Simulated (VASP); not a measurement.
# PtBr (P6_3mc) in VASP: further runs, part 2 of 3

VASP 6.6.1.

**3. Single point, PBE**

This run uses another cell than the first one, of 24.46 Å³/atom.

Contents of INCAR:

```
PREC = Accurate ; ENCUT = 520
EDIFF = 1E-7 ; ISMEAR = 0
SIGMA = 0.1 ; LREAL = False
LASPH = True ; NELM = 80
ALGO = Normal ; ISIF = 2
LWAVE = False ; LCHARG = False
GGA = PE ; NBANDS = 25
```

Contents of KPOINTS:

```
Automatic mesh
0
Gamma
  12 12 8
```

Contents of POSCAR:

```
PtBr
1.0
    3.8517443125     -0.0000000001      0.0000000000
   -1.9258721562      3.3357084235      0.0000000000
    0.0000000000      0.0000000000      7.6154993291
Pt Br
2 2
Direct
    0.3333333333      0.6666666667      0.0320640288
    0.6666666667      0.3333333333      0.5320640288
    0.3333333333      0.6666666667      0.3500359712
    0.6666666667      0.3333333333      0.8500359712
```

Potentials or basis: VASP PAW PBE potentials, release 64 (Pt, Br).

Command:

```console
cat potpaw_PBE.64/Pt/POTCAR potpaw_PBE.64/Br/POTCAR > POTCAR
mpirun -np 1 vasp_std > vasp.out
```

OUTCAR:

```text
PREC = Accurate
   ENCUT = 520
   EDIFF = 1E-7
   ISMEAR = 0
   LREAL = False
   LASPH = True
   NELM = 80
   ISIF = 2
   GGA = PE

 ion  position               nearest neighbor table
   1  0.333  0.667  0.032-   3 2.42   4 2.62   4 2.62   4 2.62
   2  0.667  0.333  0.532-   4 2.42   3 2.62   3 2.62   3 2.62
   3  0.333  0.667  0.350-   1 2.42   2 2.62   2 2.62   2 2.62
   4  0.667  0.333  0.850-   2 2.42   1 2.62   1 2.62   1 2.62

  LATTYP: Found a hexagonal cell.
 ALAT       =     3.8517443125
 C/A-ratio  =     1.9771559873

  Lattice vectors:

 A1 = (   3.8517443125,  -0.0000000001,   0.0000000000)
 A2 = (  -1.9258721562,   3.3357084235,   0.0000000000)
 A3 = (   0.0000000000,   0.0000000000,   7.6154993291)

Analysis of symmetry for initial positions (statically):
=====================================================================
 Subroutine PRICEL returns:
 Original cell was already a primitive cell.

 Routine SETGRP: Setting up the symmetry group for a
 hexagonal supercell.

 Subroutine GETGRP returns: Found 12 space group operations
 (whereof  6 operations were pure point group operations)
 out of a pool of 24 trial point group operations.

The static configuration has the point symmetry C_3v.
 The point group associated with its full space group is C_6v.

Analysis of symmetry for dynamics (positions and initial velocities):
=====================================================================
 Subroutine PRICEL returns:
 Original cell was already a primitive cell.

 Routine SETGRP: Setting up the symmetry group for a
 hexagonal supercell.

 Subroutine GETGRP returns: Found 12 space group operations
 (whereof  6 operations were pure point group operations)
 out of a pool of 24 trial point group operations.

The dynamic configuration has the point symmetry C_3v.
 The point group associated with its full space group is C_6v.

 Subroutine INISYM returns: Found 12 space group operations
 (whereof  6 operations are pure point group operations),
 and found     1 'primitive' translations

----------------------------------------------------------------------------------------

                                     Primitive cell

  volume of cell :      97.8462

  direct lattice vectors                    reciprocal lattice vectors
     3.851744313 -0.000000000  0.000000000     0.259622633  0.149893197  0.000000000
    -1.925872156  3.335708423  0.000000000     0.000000000  0.299786394  0.000000000
     0.000000000  0.000000000  7.615499329     0.000000000  0.000000000  0.131311153

  length of vectors
     3.851744313  3.851744312  7.615499329     0.299786394  0.299786394  0.131311153

  position of ions in fractional coordinates (direct lattice)
     0.333333333  0.666666667  0.032064029
     0.666666667  0.333333333  0.532064029
     0.333333333  0.666666667  0.350035971
     0.666666667  0.333333333  0.850035971

  ion indices of the primitive-cell ions
   primitive index   ion index
                 1           1
                 2           2
                 3           3
                 4           4

----------------------------------------------------------------------------------------

 KPOINTS: Automatic mesh

Automatic generation of k-mesh.
 Grid dimensions read from file:
 generate k-points for:   12   12    8

 Generating k-lattice:

  Cartesian coordinates                     Fractional coordinates (reciprocal lattice)
     0.021635219  0.012491100  0.000000000     0.083333333  0.000000000  0.000000000
     0.000000000  0.024982200  0.000000000     0.000000000  0.083333333  0.000000000
     0.000000000  0.000000000  0.016413894     0.000000000  0.000000000  0.125000000

  Length of vectors
     0.024982200  0.024982200  0.016413894

  Shift w.r.t. Gamma in fractional coordinates (k-lattice)
     0.000000000  0.000000000  0.000000000

 Subroutine IBZKPT returns following result:
 ===========================================

 Found     95 irreducible k-points:

 Following reciprocal coordinates:
            Coordinates               Weight
  0.000000  0.000000  0.000000      1.000000
  0.083333 -0.000000  0.000000      6.000000
  0.166667 -0.000000  0.000000      6.000000
  0.250000 -0.000000  0.000000      6.000000
  0.333333 -0.000000  0.000000      6.000000
  0.416667 -0.000000  0.000000      6.000000
[... 16 lines left out ...]
  0.250000 -0.000000  0.125000     12.000000
  0.333333 -0.000000  0.125000     12.000000
 [... further k-points ...]
   k-points           NKPTS =     95   k-points in BZ     NKDIM =     95   number of bands    NBANDS=     25
   number of dos      NEDOS =    301   number of ions     NIONS =      4
   total plane-waves  NPLWV =  54000
   dimension x,y,z NGX =    30 NGY =   30 NGZ =   60
   dimension x,y,z NGXF=    60 NGYF=   60 NGZF=  120
   ions per type =               2   2
   NGX,Y,Z   is equivalent  to a cutoff of  12.95, 12.95, 13.10 a.u.
   NGXF,Y,Z  is equivalent  to a cutoff of  25.90, 25.90, 26.20 a.u.
 SYSTEM =  unknown system
   PREC   = accura    normal or accurate (medium, high low for compatibility)
   ISTART =      0    job   : 0-new  1-cont  2-samecut
   ICHARG =      2    charge: 1-file 2-atom 10-const
   ISPIN  =      1    spin polarized calculation?
   LNONCOLLINEAR =      F non collinear calculations
   LSORBIT =      F    spin-orbit coupling
   LASPH  =      T    aspherical Exc in radial PAW
   ENCUT  =  520.0 eV  38.22 Ry    6.18 a.u.   7.16  7.16 14.16*2*pi/ulx,y,z
   NELM   =     80;   NELMIN=  2; NELMDL= -5     # of ELM steps
   EDIFF  = 0.1E-06   stopping-criterion for ELM
   LREAL  =      F    real-space projection
   EDIFFG = 0.1E-05   stopping-criterion for IOM
   NSW    =      0    number of steps for IOM
   IBRION =     -1    ionic relax: 0-MD 1-quasi-New 2-CG
   NFREE  =      0    steps in history (QN), initial steepest desc. (CG)
   ISIF   =      2    stress and relaxation
   ISYM   =      2    0-nonsym 1-usesym 2-fastsym
   POTIM  = 0.5000    time-step for ionic-motion
   TEBEG  =    0.0;   TEEND  =   0.0 temperature during run
   PSTRESS=    0.0 pullay stress
   NELECT =      34.0000    total number of electrons
   NUPDOWN=      -1.0000    fix difference up-down
   EMIN   =  10.00;   EMAX   =-10.00  energy-range for DOS
   EFERMI =   0.00;   METHOD = LEGACY
   ISMEAR =     0;   SIGMA  =   0.10  broadening in eV -4-tet -1-fermi 0-gaus
   EFERMI_NEDOS =   21; number of points for ismear=-14 and -15
   IALGO  =     38    algorithm
   IMIX   =      4    mixing-type and parameters
     AMIX     =   0.40;   BMIX     =  1.00
     AMIX_MAG =   1.60;   BMIX_MAG =  1.00
  volume/ion in A,a.u.               =      24.46       165.07
  Fermi-wavevector in a.u.,A,eV,Ry     =   1.150941  2.174964 18.023173  1.324666
  Thomas-Fermi vector in A             =   2.287602
   LORBIT       =      0    0 simple, 1 ext, 2 COOP (PROOUT), +10 PAW based schemes
   GGA     = PE    functional components
   LHFCALC =     F    Hartree Fock is set to
   AEXX    =    0.0000 exact exchange contribution
   IVDW    =     0    specifies the selected vdW correction
   LEPSILON=     F    determine dielectric tensor
   LRPA    =     F    only Hartree local field effects (RPA)
 non-spin polarized calculation
 Gauss-broadening in eV      SIGMA  =   0.10
  energy-cutoff  :      520.00
  volume of cell :       97.85
 maximum number of plane-waves:      2658
 NGX is ok and might be reduce to    30

 number of electron      33.9999992 magnetization

 Free energy of the ion-electron system (eV)
  ---------------------------------------------------
  ext. energy  EPLUGINS =         0.00000000
  ---------------------------------------------------
  free energy    TOTEN  =       -13.01100180 eV

  energy without entropy =      -12.98841208  energy(sigma->0) =      -12.99970694

 E-fermi :   4.4156     XC(G=0):  -9.8294

 val. band max:        4.4070207633   @ k =   0.2500   0.1667   0.3750
 cond. band min:       4.4223111214   @ k =   0.2500  -0.0000   0.2500
 fundamental gap:      0.0152903581
 Fermi energy:         4.4155521222

 k-point     1 :       0.0000    0.0000    0.0000
  band No.  band energies     occupation
      1     -12.5733      2.00000
      2     -12.2430      2.00000
      3      -2.6404      2.00000
      4      -1.6978      2.00000
      5      -0.5467      2.00000
      6      -0.5467      2.00000
[... 661 lines left out ...]
     24      12.1531      0.00000
     25      12.4314      0.00000

 [... further k-points ...]

------------------------ aborting loop because EDIFF is reached ----------------------------------------

  FORCE on cell =-STRESS in cart. coord.  units (eV):
  Direction    XX          YY          ZZ          XY          YZ          ZX
  --------------------------------------------------------------------------------------
  -------------------------------------------------------------------------------------
  Total       -0.0242081     -0.0242081     -0.0016662      0.0000000      0.0000000      0.0000000
  in kB       -0.3963948     -0.3963948     -0.0272837      0.0000000      0.0000000      0.0000000
  external PRESSURE =      -0.2733578 kB  Pullay stress =       0.0000000 kB

 VOLUME and BASIS-vectors are now :
 -----------------------------------------------------------------------------
  energy-cutoff  :      520.00
  volume of cell :       97.85
      direct lattice vectors                 reciprocal lattice vectors
     3.851744313 -0.000000000  0.000000000     0.259622633  0.149893197  0.000000000
    -1.925872156  3.335708423  0.000000000     0.000000000  0.299786394  0.000000000
     0.000000000  0.000000000  7.615499329     0.000000000  0.000000000  0.131311153

 POSITION                                       TOTAL-FORCE (eV/Angst)
 -----------------------------------------------------------------------------------
     -0.00000      2.22381      0.24418         0.000000     -0.000000     -0.016605
      1.92587      1.11190      4.05193        -0.000000      0.000000     -0.016605
     -0.00000      2.22381      2.66570         0.000000     -0.000000      0.016605
      1.92587      1.11190      6.47345        -0.000000      0.000000      0.016605
 -----------------------------------------------------------------------------------
    total drift:                               -0.000000      0.000000     -0.000586

  FREE ENERGIE OF THE ION-ELECTRON SYSTEM (eV)
  ---------------------------------------------------
  free  energy   TOTEN  =       -13.0110017992 eV

  energy  without entropy=      -12.9884120834  energy(sigma->0) =      -12.99970694
```

OSZICAR:

```text
N       E                     dE             d eps       ncg     rms          rms(c)
DAV:   1     0.203504688972E+03    0.20350E+03   -0.15716E+04  4750   0.121E+03
DAV:   2    -0.239662767026E+01   -0.20590E+03   -0.19516E+03  5660   0.242E+02
DAV:   3    -0.130464063488E+02   -0.10650E+02   -0.10472E+02  5786   0.554E+01
DAV:   4    -0.131658307938E+02   -0.11942E+00   -0.11928E+00  5450   0.652E+00
DAV:   5    -0.131674636394E+02   -0.16328E-02   -0.16325E-02  5988   0.745E-01    0.163E+01
DAV:   6    -0.130321352174E+02    0.13533E+00   -0.21137E-01  5129   0.294E+00    0.986E+00
DAV:   7    -0.130158620546E+02    0.16273E-01   -0.92922E-02  5559   0.181E+00    0.913E-01
DAV:   8    -0.130115545544E+02    0.43075E-02   -0.10382E-02  5098   0.739E-01    0.336E-01
DAV:   9    -0.130109900912E+02    0.56446E-03   -0.42482E-03  5449   0.329E-01    0.117E-01
DAV:  10    -0.130109801271E+02    0.99642E-05   -0.86873E-05  5752   0.583E-02    0.242E-02
DAV:  11    -0.130109991279E+02   -0.19001E-04   -0.18798E-05  5405   0.266E-02    0.635E-03
DAV:  12    -0.130110015838E+02   -0.24559E-05   -0.22877E-06  5588   0.860E-03    0.248E-03
DAV:  13    -0.130110017997E+02   -0.21589E-06   -0.31758E-07  5380   0.304E-03    0.120E-03
DAV:  14    -0.130110017992E+02    0.44429E-09   -0.19724E-08  3683   0.833E-04
   1 F= -.13011002E+02 E0= -.12999707E+02  d E =-.225897E-01
```

stdout:

```text
POSCAR found type information on POSCAR PtBr
 POSCAR found :  2 types and       4 ions
 scaLAPACK will be used
 LDA part: xc-table for (Slater+PW92), standard interpolation
 POSCAR, INCAR and KPOINTS ok, starting setup
 FFT: planning ... GRIDC
 FFT: planning ... GRID_SOFT
 FFT: planning ... GRID
 WAVECAR not read
 entering main loop
```

Run time: 2.3 min. Hardware: 1 thread of Intel Xeon 6975P-C (Granite Rapids), shared host; peak memory 0.36 GiB.

Results:

```yaml
Free_energy: -13.0110 eV
Pressure: 0.0 GPa
Largest_force: 0.017 eV/Å
Band_gap_on_the_k_mesh: zero (bands 17 and 18 overlap by 1.10 eV)
```

Forces in eV/Å, atoms in the order of the input:
```
Pt   0.000  0.000 -0.017
Pt   0.000  0.000 -0.017
Br   0.000  0.000  0.017
Br   0.000  0.000  0.017
```

Caveat: spin-orbit coupling is left out, which moves the levels of the heavy elements.

(Part 2 of 3 ends here.)

The gap in the log of VASP goes by the Fermi energy; the results here count the filled bands.